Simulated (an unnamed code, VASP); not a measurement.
# Two plane-wave programs on Pb

The input POSCAR:

```
Pb
1.0
   -1.9656435770      1.9656435770      1.9656435770
    1.9656435770     -1.9656435770      1.9656435770
    1.9656435770      1.9656435770     -1.9656435770
Pb
1
Direct
    0.0000000000      0.0000000000      0.0000000000
```

File INCAR.step1:

```
SYSTEM = Pb
PREC     = Accurate       ! precision mode
ENCUT    = 520            ! plane-wave cutoff, eV
ISMEAR   = 0              ! smearing method
SIGMA    = 0.1            ! smearing width, eV
LREAL    = .FALSE.        ! projectors in reciprocal space
LASPH    = .TRUE.         ! aspherical terms in the spheres
NELM     = 80             ! most SCF steps
NBANDS   = 13             ! bands
GGA      = PE             ! functional
ALGO     = Normal         ! electronic algorithm
EDIFF    = 1E-4           ! SCF threshold, eV
LWAVE    = .TRUE.         ! write WAVECAR
LCHARG   = .FALSE.        ! write CHGCAR
```

Contents of INCAR.step2:

```
SYSTEM = Pb
PREC     = Accurate       ! precision mode
ENCUT    = 520            ! plane-wave cutoff, eV
EDIFF    = 1E-7           ! SCF threshold, eV
ISMEAR   = 0              ! smearing method
SIGMA    = 0.1            ! smearing width, eV
LREAL    = .FALSE.        ! projectors in reciprocal space
LASPH    = .TRUE.         ! aspherical terms in the spheres
NELM     = 80             ! most SCF steps
ALGO     = Normal         ! electronic algorithm
ISIF     = 2              ! what is computed and relaxed
LWAVE    = .FALSE.        ! write WAVECAR
LCHARG   = .TRUE.         ! write CHGCAR
METAGGA  = R2SCAN         ! meta-GGA
LMIXTAU  = .TRUE.       
LELF     = .TRUE.         ! ELF
LVHAR    = .TRUE.       
NBANDS   = 13             ! bands
ISTART   = 1
```

Contents of KPOINTS:

```
regular mesh
0
G
  16 16 16
  0 0 0
```

Input for the unnamed code:

```yaml
crystal:
  lattice:
    - [-1.965643577, 1.965643577, 1.965643577]
    - [1.965643577, -1.965643577, 1.965643577]
    - [1.965643577, 1.965643577, -1.965643577]
  atoms:
    - { symbol: Pb, position: [0.0, 0.0, 0.0] }
basis:
  ecutwfc: 500
kpoints:
  mp_grid: { grid: [16, 16, 16] }
hamiltonian:
  xc: r2scan
scf:
  occupations: { method: gaussian, width: 0.1 }
output:
  forces: true
  stress: true
  eigenvalues: true
```

Alike in both runs: task single point; functional r2SCAN; k mesh 16 × 16 × 16; occupations gaussian, width 0.1 eV; no spin polarisation.

|  | VASP | unnamed code |
| --- | --- | --- |
| version | VASP 6.6.1 | unnamed code |
| potentials or method | VASP PAW PBE potentials, release 64 (Pb_d) | scalar-relativistic, plane waves, PAW |
| plane-wave cutoff (eV) | 520 | 500 |
| valence electrons in the cell | 14 | 14 |

```tsv
	VASP	unnamed code	unnamed code less VASP
gap on the k mesh at the Fermi level (eV)	none	none	-
pressure (GPa)	0.9	0.9	0.00
```

VASP's potentials were made for PBE, not for r2SCAN. A gap of «none» marks a metal or a gap that the smearing closes. The functional is the same, so the differences come from potentials, cutoffs and numerics.

Spin-orbit coupling is off throughout.
